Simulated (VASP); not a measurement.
# Li3TeH (Pm-3m) in VASP: settings compared, part 2 of 2

VASP 6.6.1. The steps go on from the part before.

## 4. Single point, PBE (13.85 Å³/atom)

This run uses another cell than the first one, of 13.85 Å³/atom.

Input file INCAR:

```
SYSTEM = Li3TeH
PREC     = Accurate       ! precision mode
ENCUT    = 750            ! plane-wave cutoff, eV
EDIFF    = 1E-6           ! SCF threshold, eV
ISMEAR   = 0              ! smearing method
SIGMA    = 0.01           ! smearing width, eV
LREAL    = .FALSE.        ! projectors in reciprocal space
LASPH    = .TRUE.         ! aspherical terms in the spheres
NELM     = 120            ! most SCF steps
ALGO     = Normal         ! electronic algorithm
ISIF     = 2              ! what is computed and relaxed
LWAVE    = .FALSE.        ! write WAVECAR
LCHARG   = .TRUE.         ! write CHGCAR
GGA      = PE             ! functional
LELF     = .TRUE.         ! ELF
LVHAR    = .TRUE.       
NBANDS   = 16             ! bands
GGA_COMPAT= .FALSE.
```

Input file KPOINTS:

```
Automatic mesh
0
G
  6 6 6
  0 0 0
```

Input file POSCAR:

```
Li3TeH
1.0
    4.1067007604      0.0000000000      0.0000000000
    0.0000000000      4.1067007604      0.0000000000
    0.0000000000      0.0000000000      4.1067007604
Li Te H
3 1 1
Direct
    0.5000000000      0.0000000000      0.5000000000
    0.0000000000      0.5000000000      0.5000000000
    0.5000000000      0.5000000000      0.0000000000
    0.0000000000      0.0000000000      0.0000000000
    0.5000000000      0.5000000000      0.5000000000
```

Launch:

```sh
$ cat potpaw_PBE.64/Li_sv/POTCAR potpaw_PBE.64/Te/POTCAR potpaw_PBE.64/H/POTCAR > POTCAR
$ mpirun -np 1 vasp_std > vasp.out
```

Run time: 47 s. Hardware: 1 thread of Intel Xeon 8481C, shared host; peak memory 0.26 GiB.

It converged, with:

```
Free energy            : -16.0909 eV
Pressure               : 2.3 GPa
Band gap on the k mesh : 2.91 eV (least direct gap 3.77 eV)
```

Levels at points of the mesh, in eV from the valence-band top:
```csv
k point,band 4,band 5,band 6,band 7,band 8,band 9,band 10,band 11,band 12,band 13
"(0.00, 0.00, 0.00)",-10.95,-2.95,-1.54,-1.54,-1.54,4.29,4.29,6.41,6.41,6.41
"(0.50, 0.00, 0.00)",-10.54,-5.08,-0.97,-0.69,-0.69,3.31,3.39,3.39,3.88,9.29
"(0.50, 0.50, 0.00)",-10.12,-3.84,-3.53,-3.53,0.00,3.77,5.33,5.33,5.71,5.98
"(0.50, 0.50, 0.50)",-9.61,-3.76,-3.26,-3.26,-3.26,2.91,2.91,2.91,10.67,10.67
```

Caveat: spin-orbit coupling is left out, which moves the levels of the heavy elements. A k mesh can miss the band edges.

## 5. Single point, PBE (15.18 Å³/atom)

This run uses another cell than the first one, of 15.18 Å³/atom.

Input file INCAR:

```
ALGO = Normal
EDIFF = 1E-6
ENCUT = 750
GGA = PE
GGA_COMPAT = False
ISIF = 2
ISMEAR = 0
LASPH = True
LCHARG = False
LREAL = False
LWAVE = False
NBANDS = 16
NELM = 120
PREC = Accurate
SIGMA = 0.01
```

Input file KPOINTS:

```
k-points
0
Gamma
  6 6 6
```

POSCAR, as its differences from that of step 4:

```diff
@@ -2,5 +2,5 @@
 1.0
-    4.1067007604      0.0000000000      0.0000000000
-    0.0000000000      4.1067007604      0.0000000000
-    0.0000000000      0.0000000000      4.1067007604
+    4.2337919776      0.0000000000      0.0000000000
+    0.0000000000      4.2337919776      0.0000000000
+    0.0000000000      0.0000000000      4.2337919776
 Li Te H
```

Potentials or basis: VASP PAW PBE potentials, release 64 (Li_sv, Te, H).

Launch:

```sh
$ cat potpaw_PBE.64/Li_sv/POTCAR potpaw_PBE.64/Te/POTCAR potpaw_PBE.64/H/POTCAR > POTCAR
$ mpirun -np 1 vasp_std > vasp.out
```

OUTCAR:

```text
EDIFF = 1E-6
   ENCUT = 750
   GGA = PE
   ISIF = 2
   ISMEAR = 0
   LASPH = True
   LREAL = False
   NELM = 120
   PREC = Accurate

 ion  position               nearest neighbor table
   1  0.500  0.000  0.500-   4 2.99   4 2.99   4 2.99   4 2.99
   2  0.000  0.500  0.500-   4 2.99   4 2.99   4 2.99   4 2.99
   3  0.500  0.500  0.000-   4 2.99   4 2.99   4 2.99   4 2.99
   4  0.000  0.000  0.000-   1 2.99   2 2.99   3 2.99   1 2.99   2 2.99   2 2.99   3 2.99   2 2.99
                             1 2.99   3 2.99   1 2.99   3 2.99
   5  0.500  0.500  0.500-

  LATTYP: Found a simple cubic cell.
 ALAT       =     4.2337919776

  Lattice vectors:

 A1 = (   4.2337919776,   0.0000000000,   0.0000000000)
 A2 = (   0.0000000000,   4.2337919776,   0.0000000000)
 A3 = (   0.0000000000,   0.0000000000,   4.2337919776)

Analysis of symmetry for initial positions (statically):
=====================================================================
 Subroutine PRICEL returns:
 Original cell was already a primitive cell.

 Routine SETGRP: Setting up the symmetry group for a
 simple cubic supercell.

 Subroutine GETGRP returns: Found 48 space group operations
 (whereof 48 operations were pure point group operations)
 out of a pool of 48 trial point group operations.

The static configuration has the point symmetry O_h .

Analysis of symmetry for dynamics (positions and initial velocities):
=====================================================================
 Subroutine PRICEL returns:
 Original cell was already a primitive cell.

 Routine SETGRP: Setting up the symmetry group for a
 simple cubic supercell.

 Subroutine GETGRP returns: Found 48 space group operations
 (whereof 48 operations were pure point group operations)
 out of a pool of 48 trial point group operations.

The dynamic configuration has the point symmetry O_h .

 Subroutine INISYM returns: Found 48 space group operations
 (whereof 48 operations are pure point group operations),
 and found     1 'primitive' translations
[... 119 lines left out ...]
  Thomas-Fermi vector in A             =   2.104812
   LORBIT       =      0    0 simple, 1 ext, 2 COOP (PROOUT), +10 PAW based schemes
   GGA     = PE    functional components
   LHFCALC =     F    Hartree Fock is set to
   AEXX    =    0.0000 exact exchange contribution
   IVDW    =     0    specifies the selected vdW correction
   LEPSILON=     F    determine dielectric tensor
   LRPA    =     F    only Hartree local field effects (RPA)
 non-spin polarized calculation
 Gauss-broadening in eV      SIGMA  =   0.01
  energy-cutoff  :      750.00
  volume of cell :       75.89
 maximum number of plane-waves:      3575
 NGX is ok and might be reduce to    40

 number of electron      16.0000008 magnetization

 Free energy of the ion-electron system (eV)
  ---------------------------------------------------
  ext. energy  EPLUGINS =         0.00000000
  ---------------------------------------------------
  free energy    TOTEN  =       -16.11514793 eV

  energy without entropy =      -16.11514793  energy(sigma->0) =      -16.11514793

 E-fermi :   3.2704     XC(G=0):  -8.6557

 val. band max:        3.2025649236   @ k =   0.5000   0.5000   0.0000
 cond. band min:       6.1007418523   @ k =   0.5000   0.5000   0.5000
 fundamental gap:      2.8981769287
 Fermi energy:         3.2704107684

 k-point     1 :       0.0000    0.0000    0.0000
  band No.  band energies     occupation
      1     -42.6392      2.00000
      2     -42.6156      2.00000
      3     -42.6156      2.00000
      4      -7.3649      2.00000
      5       0.3536      2.00000
      6       1.8725      2.00000
[... 357 lines left out ...]
      3     -42.6231      2.00000
      4      -6.2760      2.00000
      5      -0.2274      2.00000
      6       0.3231      2.00000
[... 8 lines left out ...]
     15      13.7777      0.00000
     16      16.2507      0.00000

------------------------ aborting loop because EDIFF is reached ----------------------------------------

  FORCE on cell =-STRESS in cart. coord.  units (eV):
  Direction    XX          YY          ZZ          XY          YZ          ZX
  --------------------------------------------------------------------------------------
  -------------------------------------------------------------------------------------
  Total       -0.4898125     -0.4898125     -0.4898125      0.0000000      0.0000000      0.0000000
  in kB      -10.3407460    -10.3407460    -10.3407460      0.0000000      0.0000000      0.0000000
  external PRESSURE =     -10.3407460 kB  Pullay stress =       0.0000000 kB

 VOLUME and BASIS-vectors are now :
 -----------------------------------------------------------------------------
  energy-cutoff  :      750.00
  volume of cell :       75.89
      direct lattice vectors                 reciprocal lattice vectors
     4.233791978  0.000000000  0.000000000     0.236194883  0.000000000  0.000000000
     0.000000000  4.233791978  0.000000000     0.000000000  0.236194883  0.000000000
     0.000000000  0.000000000  4.233791978     0.000000000  0.000000000  0.236194883

 POSITION                                       TOTAL-FORCE (eV/Angst)
 -----------------------------------------------------------------------------------
      2.11690      0.00000      2.11690         0.000000      0.000000      0.000000
      0.00000      2.11690      2.11690         0.000000      0.000000      0.000000
      2.11690      2.11690      0.00000         0.000000      0.000000      0.000000
      0.00000      0.00000      0.00000         0.000000      0.000000      0.000000
      2.11690      2.11690      2.11690         0.000000      0.000000      0.000000
 -----------------------------------------------------------------------------------
    total drift:                                0.000000      0.000000     -0.000000

  FREE ENERGIE OF THE ION-ELECTRON SYSTEM (eV)
  ---------------------------------------------------
  free  energy   TOTEN  =       -16.1151479257 eV

  energy  without entropy=      -16.1151479257  energy(sigma->0) =      -16.11514793
```

stdout:

```text
POSCAR found type information on POSCAR LiTeH
 POSCAR found :  3 types and       5 ions
 scaLAPACK will be used
 LDA part: xc-table for (Slater+PW92), standard interpolation
 POSCAR, INCAR and KPOINTS ok, starting setup
 FFT: planning ... GRIDC
 FFT: planning ... GRID_SOFT
 FFT: planning ... GRID
 WAVECAR not read
 entering main loop
```

Wall time 50 s (1 thread of Intel Xeon 8481C, shared host); peak memory 0.26 GiB.

What came out:

```yaml
Free_energy: -16.1151 eV
Pressure: -1.0 GPa
Band_gap_on_the_k_mesh: 2.90 eV (least direct gap 3.58 eV)
```

Levels at points of the mesh, in eV from the valence-band top:
```
           k point  band 5  band 6  band 7  band 8  band 9  band 10  band 11  band 12
(0.00, 0.00, 0.00)   -2.85   -1.33   -1.33   -1.33    4.31     4.31     6.11     6.11
(0.50, 0.00, 0.00)   -4.66   -0.87   -0.59   -0.59    2.99     3.48     3.48     3.99
(0.50, 0.50, 0.00)   -3.53   -3.15   -3.15    0.00    3.67     5.32     5.32     5.65
(0.50, 0.50, 0.50)   -3.43   -2.88   -2.88   -2.88    2.90     2.90     2.90     9.90
```

Caveat: spin-orbit coupling is left out, which moves the levels of the heavy elements. A k mesh can miss the band edges.

## 6. The runs side by side

| level | cell | cutoff (eV) | gap on the mesh (eV) | pressure (GPa) |
| --- | --- | --- | --- | --- |
| PBE | a = 4.275 Å, 5 atoms | 750 | 2.89 | -1.9 |
| r2SCAN | a = 4.112 Å, 5 atoms | 830 | 3.53 | 2.1 |
| PBE | a = 4.107 Å, 5 atoms | 750 | 2.91 | 2.3 |
| PBE | a = 4.234 Å, 5 atoms | 750 | 2.90 | -1.0 |

Alike in all rows: task single point; potentials or basis VASP PAW PBE potentials, release 64 (Li_sv, Te, H); no spin polarisation; k mesh 6 × 6 × 6; smearing gaussian 0.01 eV.

Caveats: spin-orbit coupling is left out, which moves the levels of the heavy elements; the PAW data sets were made with another functional, which shifts forces and pressure a little (at least some runs).

Total energies depend on the potentials used, so only differences within one code and one set of settings carry meaning.
